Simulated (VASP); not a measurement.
A run of VASP 6.6.1:

INCAR

```
SYSTEM = TaS2
ALGO = Normal
DIPOL = 0.5 0.5 0.382
EDIFF = 1E-6
ENCUT = 400
GGA = PS
GGA_COMPAT = .False.
IDIPOL = 3
ISIF = 2
ISMEAR = 0
IVDW = 12
LASPH = .True.
LCHARG = .True.
LDIPOL = .True.
LELF = .True.
LREAL = .False.
LVACPOTAV = .True.
LVHAR = .True.
LWAVE = .False.
NBANDS = 18
NELM = 120
NELMDL = -8
PREC = Accurate
SIGMA = 0.04
```

KPOINTS

```
k-points
0
Gamma
  12 12 1
  0 0 0
```

Contents of POSCAR:

```
TaS2
1.0
    3.2277827598      0.0000000000      0.0000000000
   -1.6138913799      2.7953418679      0.0000000000
    0.0000000000      0.0000000000     24.5200000000
S Ta
2 1
Direct
    0.6666666667      0.3333333333      0.3175760338
    0.6666666667      0.3333333333      0.4461780998
    0.3333333333      0.6666666667      0.3822768432
```

Potentials or basis: VASP PAW PBE potentials, release 64 (S, Ta_pv).

Run with:

```sh
$ cat potpaw_PBE.64/S/POTCAR potpaw_PBE.64/Ta_pv/POTCAR > POTCAR
$ mpirun -np 1 vasp_std > vasp.out
```

Hardware: 1 thread of Intel Xeon 8259CL, on a shared host.

Task: Estimate the wall time of this run.

Result: Wall time 2.4 min on 1 thread of Intel Xeon 8259CL (shared host), peak memory 0.3 GiB. Counts: scf iterations 26, k points 19.
